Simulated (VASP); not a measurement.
The system is Li5O3.

```
Li O
1.0
     7.85634    0.00000    0.00000
     0.00000    7.85634    0.00000
     0.00000    0.00000    7.83314
Li O
10 6
Cartesian
  0.0000 3.9282 1.9583
  2.6238 3.3259 0.6330
  0.6023 1.3044 3.2836
  5.2326 4.5305 0.6330
  7.2541 6.5520 3.2836
  3.9282 0.0000 5.8749
  3.3259 5.2326 7.2002
  1.3044 7.2541 4.5495
  4.5305 2.6238 7.2002
  6.5520 0.6023 4.5495
  1.2169 2.7113 1.9583
  6.6395 5.1450 1.9583
  2.7113 6.6395 5.8749
  5.1450 1.2169 5.8749
  3.9282 3.9282 0.0000
  0.0000 0.0000 3.9166
```

The cell was generated, and may not be a known phase.

| Quantity | Value |
| --- | --- |
| Program | VASP 6.6.1 |
| Task | relaxation of cell and atoms |
| Functional | PBE |
| Potentials or basis | VASP PAW PBE potentials, release 64 (Li_sv, O) |
| Cutoff | 600 eV |
| k mesh | 2 × 2 × 2 |
| Occupations | gaussian, width 0.1 eV |
| Spin | collinear spin, ferromagnetic start |
| Starting moments | [0.0, 0.0, 0.0, 0.0, 0.0, 0.0, 0.0, 0.0, 0.0, 0.0, 1.0, 1.0, 1.0, 1.0, 1.0, 1.0] μB |

At the start: pressure 2.9 GPa; volume 30.22 Å³/atom.

Q: Where does the relaxation end?

A: Over 16 steps the energy falls by 257.2 meV/atom and the volume is 29.99 Å³/atom (-0.7 %); space group P-4n2 (No. 118, to 0.1 Å) before and after; moment 2.00 μB per cell.

The path:
| step | energy change (eV) | largest force (eV/Å) | pressure (GPa) | volume (Å³) |
| --- | --- | --- | --- | --- |
| 1 | 0.0000 | 3.9868 | 2.91 | 483.48 |
| 2 | -3.2221 | 0.5627 | -1.21 | 522.60 |
| 3 | -3.2251 | 0.5219 | -1.27 | 524.06 |
| 4 | -3.4597 | 0.4047 | -0.70 | 506.15 |
| 5 | -3.5779 | 0.3868 | 0.28 | 482.24 |
| 6 | -3.6546 | 0.3302 | 0.32 | 482.13 |
| 7 | -3.8257 | 0.2971 | 0.39 | 481.78 |
| 8 | -3.8404 | 0.8077 | 0.43 | 481.04 |
| 9 | -3.8914 | 0.5420 | 0.44 | 481.40 |
| 10 | -3.9373 | 0.4702 | 0.31 | 482.84 |
| 11 | -4.0369 | 0.3322 | -0.03 | 487.15 |
| 12 | -4.0653 | 0.1195 | -0.72 | 495.78 |
| 13 | -4.0820 | 0.1891 | -0.47 | 492.53 |
| 14 | -4.0994 | 0.1070 | -0.35 | 488.71 |
| 15 | -4.1133 | 0.0583 | -0.10 | 481.47 |
| 16 | -4.1151 | 0.0334 | -0.04 | 479.90 |

Final structure:
```
CELL_PARAMETERS angstrom
8.03727 0.00000 0.00000
0.00000 8.03727 0.00000
0.00000 0.00000 7.42911
ATOMIC_POSITIONS crystal
Li 0.00000 0.50000 0.25000
Li 0.34369 0.40135 0.13419
Li 0.09865 0.15631 0.36581
Li 0.65631 0.59865 0.13419
Li 0.90135 0.84369 0.36581
Li 0.50000 0.00000 0.75000
Li 0.40135 0.65631 0.86581
Li 0.15631 0.90135 0.63419
Li 0.59865 0.34369 0.86581
Li 0.84369 0.09865 0.63419
O 0.15743 0.34257 0.25000
O 0.84257 0.65743 0.25000
O 0.34257 0.84257 0.75000
O 0.65743 0.15743 0.75000
O 0.50000 0.50000 0.00000
O 0.00000 0.00000 0.50000
```

Caveat: the cutoff is under 1.25 times the usual one of these potentials, so pressure, stress and relaxed cells hold a basis-set (Pulay) error.

Time and hardware: the PBE cell relaxation behind this (16 atoms in its input) took 20 min of wall time on 4 MPI ranks of AMD EPYC 9R45 (Zen 5). Launch command: `mpirun -np 4 vasp_std > vasp.out`. The host was shared with other jobs, which can slow a run.
